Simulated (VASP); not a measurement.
# Te in VASP: single point with PBE

Aim: the single point of Te with PBE.

Everything below comes from runs of VASP 6.6.1. Logs are shortened: lines on timing, memory, paths and dates and some standing lists are left out, and cuts for length are marked.

## Step 1: The cell of the first run

The cell holds a slab with vacuum, 1 atom: a = 3.172 Å, b = 3.172 Å, c = 16.000 Å, α = 90.00°, β = 90.00°, γ = 120.00°.

## Step 2: Single point, PBE

Contents of INCAR:

```
SYSTEM = Te
PREC     = Accurate       ! precision mode
ENCUT    = 400            ! plane-wave cutoff, eV
EDIFF    = 1E-6           ! SCF threshold, eV
ISMEAR   = -1             ! smearing method
SIGMA    = 0.05           ! smearing width, eV
LREAL    = .False.        ! projectors in reciprocal space
LASPH    = .True.         ! aspherical terms in the spheres
NELM     = 120            ! most SCF steps
ALGO     = Normal         ! electronic algorithm
ISIF     = 2              ! what is computed and relaxed
LWAVE    = .False.        ! write WAVECAR
LCHARG   = .False.        ! write CHGCAR
LDIPOL   = .True.       
IDIPOL   = 3            
DIPOL    = 0.5 0.5 0.500
GGA      = PE             ! functional
NBANDS   = 9              ! bands
GGA_COMPAT= .False.      
NELMDL   = -8
```

Contents of KPOINTS:

```
Automatic mesh
0
Gamma
  15 15 1
  0 0 0
```

Contents of POSCAR:

```
Te
1.0
    3.1717046702      0.0000000000      0.0000000000
   -1.5858523351      2.7467768177      0.0000000000
    0.0000000000      0.0000000000     16.0000000000
Te
1
Direct
    0.0000000000      0.0000000000      0.5000000000
```

Potentials or basis: VASP PAW PBE potentials, release 64 (Te).

Command:

```
$ cat potpaw_PBE.64/Te/POTCAR > POTCAR
$ mpirun -np 1 vasp_std > vasp.out
```

OUTCAR:

```text
SYSTEM = Te
   PREC = Accurate
   ENCUT = 400
   EDIFF = 1E-6
   ISMEAR = -1
   LREAL = .False.
   LASPH = .True.
   NELM = 120
   ISIF = 2
   GGA = PE
   NELMDL = -8

 ion  position               nearest neighbor table
   1  0.000  0.000  0.500-

  LATTYP: Found a hexagonal cell.
 ALAT       =     3.1717046702
 C/A-ratio  =     5.0446058709

  Lattice vectors:

 A1 = (   3.1717046702,   0.0000000000,   0.0000000000)
 A2 = (  -1.5858523351,   2.7467768177,   0.0000000000)
 A3 = (   0.0000000000,   0.0000000000,  16.0000000000)

Analysis of symmetry for initial positions (statically):
=====================================================================
 Subroutine PRICEL returns:
 Original cell was already a primitive cell.

 Routine SETGRP: Setting up the symmetry group for a
 hexagonal supercell.

 Subroutine GETGRP returns: Found 24 space group operations
 (whereof 24 operations were pure point group operations)
 out of a pool of 24 trial point group operations.

The static configuration has the point symmetry D_6h.

Analysis of symmetry for dynamics (positions and initial velocities):
=====================================================================
 Subroutine PRICEL returns:
 Original cell was already a primitive cell.

 Routine SETGRP: Setting up the symmetry group for a
 hexagonal supercell.

 Subroutine GETGRP returns: Found 24 space group operations
 (whereof 24 operations were pure point group operations)
 out of a pool of 24 trial point group operations.

The dynamic configuration has the point symmetry D_6h.

 Subroutine INISYM returns: Found 24 space group operations
 (whereof 24 operations are pure point group operations),
 and found     1 'primitive' translations

----------------------------------------------------------------------------------------

                                     Primitive cell

  volume of cell :     139.3914

  direct lattice vectors                    reciprocal lattice vectors
     3.171704670  0.000000000  0.000000000     0.315287867  0.182031535  0.000000000
    -1.585852335  2.746776818  0.000000000     0.000000000  0.364063070  0.000000000
     0.000000000  0.000000000 16.000000000     0.000000000  0.000000000  0.062500000

  length of vectors
     3.171704670  3.171704670 16.000000000     0.364063070  0.364063070  0.062500000

[... 86 lines left out ...]
   POTIM  = 0.5000    time-step for ionic-motion
   TEBEG  =    0.0;   TEEND  =   0.0 temperature during run
   PSTRESS=    0.0 pullay stress
   NELECT =       6.0000    total number of electrons
   NUPDOWN=      -1.0000    fix difference up-down
   EMIN   =  10.00;   EMAX   =-10.00  energy-range for DOS
   EFERMI =   0.00;   METHOD = LEGACY
   ISMEAR =    -1;   SIGMA  =   0.05  broadening in eV -4-tet -1-fermi 0-gaus
   EFERMI_NEDOS =   21; number of points for ismear=-14 and -15
   IALGO  =     38    algorithm
   IMIX   =      4    mixing-type and parameters
     AMIX     =   0.40;   BMIX     =  1.00
     AMIX_MAG =   1.60;   BMIX_MAG =  1.00
  volume/ion in A,a.u.               =     139.39       940.66
  Fermi-wavevector in a.u.,A,eV,Ry     =   0.573737  1.084207  4.478694  0.329175
  Thomas-Fermi vector in A             =   1.615141
   LORBIT       =      0    0 simple, 1 ext, 2 COOP (PROOUT), +10 PAW based schemes
   GGA     = PE    functional components
   LHFCALC =     F    Hartree Fock is set to
   AEXX    =    0.0000 exact exchange contribution
   IVDW    =     0    specifies the selected vdW correction
   LEPSILON=     F    determine dielectric tensor
   LRPA    =     F    only Hartree local field effects (RPA)
 non-spin polarized calculation
  energy-cutoff  :      400.00
  volume of cell :      139.39
 maximum number of plane-waves:      2549
 NGX is ok and might be reduce to    24
   NGX = 11   NGY = 11   NGZ = 53

 dipolmoment           0.000000      0.000000     -0.000000 electrons x Angstroem

 number of electron       6.0000000 magnetization

 dipolmoment           0.000000      0.000000      0.000000 electrons x Angstroem

 Free energy of the ion-electron system (eV)
  ---------------------------------------------------
  ext. energy  EPLUGINS =         0.00000000
  ---------------------------------------------------
  free energy    TOTEN  =        -2.67137855 eV

  energy without entropy =       -2.65495870  energy(sigma->0) =       -2.66316862

 E-fermi :  -2.7856     XC(G=0):  -2.7832

 val. band max:       -2.8158386263   @ k =   0.2667   0.2667   0.0000
 cond. band min:      -2.7587729802   @ k =   0.3333   0.1333   0.0000
 fundamental gap:      0.0570656461
 Fermi energy:        -2.7856017988

 k-point     1 :       0.0000    0.0000    0.0000
  band No.  band energies     occupation
      1     -15.7720      2.00000
      2      -5.8882      2.00000
      3       1.1988      0.00000
      4       1.8451      0.00000
      5       1.8451      0.00000
      6       2.5519      0.00000
      7       2.8772      0.00000
      8       4.8833      0.00000
      9       5.1014      0.00000
[... 265 lines left out ...]
 k-point    24 :       0.4000    0.2000    0.0000
  band No.  band energies     occupation
      1     -12.0881      2.00000
      2      -7.5384      2.00000
      3      -4.3513      2.00000
      4      -2.6144      0.06313
      5       2.8823      0.00000
      6       5.7334      0.00000
      7       6.4171      0.00000
      8       6.8518      0.00000
      9       8.1018      0.00000

 [... further k-points ...]

------------------------ aborting loop because EDIFF is reached ----------------------------------------

 vacuum level on the upper side and lower side of the slab       (xc-potential included)        -0.286        -0.286

  FORCE on cell =-STRESS in cart. coord.  units (eV):
  Direction    XX          YY          ZZ          XY          YZ          ZX
  --------------------------------------------------------------------------------------
  -------------------------------------------------------------------------------------
  Total       -0.0083685     -0.0083685     -0.0140269      0.0000000      0.0000000      0.0000000
  in kB       -0.0961887     -0.0961887     -0.1612270      0.0000000      0.0000000      0.0000000
  external PRESSURE =      -0.1178681 kB  Pullay stress =       0.0000000 kB

 VOLUME and BASIS-vectors are now :
 -----------------------------------------------------------------------------
  energy-cutoff  :      400.00
  volume of cell :      139.39
      direct lattice vectors                 reciprocal lattice vectors
     3.171704670  0.000000000  0.000000000     0.315287867  0.182031535  0.000000000
    -1.585852335  2.746776818  0.000000000     0.000000000  0.364063070  0.000000000
     0.000000000  0.000000000 16.000000000     0.000000000  0.000000000  0.062500000

 POSITION                                       TOTAL-FORCE (eV/Angst)
 -----------------------------------------------------------------------------------
      0.00000      0.00000      8.00000        -0.000000      0.000000      0.000000
 -----------------------------------------------------------------------------------
    total drift:                               -0.000000     -0.000000      0.000000

  FREE ENERGIE OF THE ION-ELECTRON SYSTEM (eV)
  ---------------------------------------------------
  free  energy   TOTEN  =        -2.6713785459 eV

  energy  without entropy=       -2.6549587016  energy(sigma->0) =       -2.66316862

 vacuum level on the upper side and lower side of the slab         2.467         2.467
```

OSZICAR:

```text
N       E                     dE             d eps       ncg     rms          rms(c)
DAV:   1     0.288339350508E+02    0.28834E+02   -0.17182E+03   486   0.360E+02
DAV:   2    -0.133078008072E+01   -0.30165E+02   -0.26191E+02   706   0.571E+01
DAV:   3    -0.266763595289E+01   -0.13369E+01   -0.13259E+01   558   0.186E+01
DAV:   4    -0.269795005171E+01   -0.30314E-01   -0.30306E-01   712   0.335E+00
DAV:   5    -0.269838221645E+01   -0.43216E-03   -0.43216E-03   594   0.356E-01
DAV:   6    -0.269839270213E+01   -0.10486E-04   -0.10486E-04   726   0.447E-02
DAV:   7    -0.269839285330E+01   -0.15117E-06   -0.15105E-06   638   0.454E-03
DAV:   8    -0.269839285931E+01   -0.60099E-08   -0.60613E-08   438   0.686E-04    0.572E+00
DAV:   9    -0.267445125413E+01    0.23942E-01   -0.31142E-02   510   0.640E-01    0.363E+00
DAV:  10    -0.267374436376E+01    0.70689E-03   -0.27575E-02   549   0.742E-01    0.339E-01
DAV:  11    -0.267189942652E+01    0.18449E-02   -0.95720E-03   517   0.425E-01    0.262E-01
DAV:  12    -0.267135877608E+01    0.54065E-03   -0.14112E-03   503   0.166E-01    0.122E-01
DAV:  13    -0.267137878372E+01   -0.20008E-04   -0.55148E-05   553   0.383E-02    0.144E-02
DAV:  14    -0.267137854588E+01    0.23784E-06   -0.88232E-06   577   0.137E-02
   1 F= -.26713785E+01 E0= -.26631686E+01  d E =-.164198E-01
```

It took 32 s on 1 thread of Intel Xeon 8481C, shared host; peak memory 0.23 GiB.

Results:

- Free energy: -2.6714 eV
- Band gap on the k mesh: zero (bands 3 and 4 overlap by 4.51 eV)

Levels at points of the mesh, in eV from the Fermi level:
```csv
k point,band 1,band 2,band 3,band 4,band 5,band 6
"(0.00, 0.00, 0.00)",-12.99,-3.10,3.98,4.63,4.63,5.34
```

Caveat: spin-orbit coupling is left out, which moves the levels of the heavy elements.

The gap in the log of VASP goes by the Fermi energy; the results here count the filled bands.